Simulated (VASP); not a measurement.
Here is a VASP 6.6.1 calculation.

Contents of INCAR:

```
PREC = Accurate
ENCUT = 520
EDIFF = 1E-7
ISMEAR = 0
SIGMA = 0.1
LREAL = F
LASPH = T
NELM = 60
ALGO = Normal
ISIF = 2
LWAVE = F
LCHARG = F
GGA = CA
NBANDS = 13
```

Contents of KPOINTS:

```
regular mesh
0
Gamma
  18 18 18
```

File POSCAR:

```
Mo
1.0
   -1.5556839022      1.5556839022      1.5556839022
    1.5556839022     -1.5556839022      1.5556839022
    1.5556839022      1.5556839022     -1.5556839022
Mo
1
Direct
    0.0000000000      0.0000000000      0.0000000000
```

Potentials or basis: VASP PAW LDA potentials, release 64 (Mo_sv).

The run is started by

```bash
$ cat potpaw_LDA.64/Mo_sv/POTCAR > POTCAR
$ mpirun -np 1 vasp_std > vasp.out
```

Task: Estimate the band gap on the k mesh.

Result: Zero (bands 7 and 8 overlap by 5.67 eV).

Task: Predict the pressure.

Result: 1.2 GPa.

Timing: a run of the LDA single point behind this took 19 s (wall time) on one MPI rank of Intel Xeon Platinum 8488C (Sapphire Rapids). The host was shared with other jobs, which can slow a run.
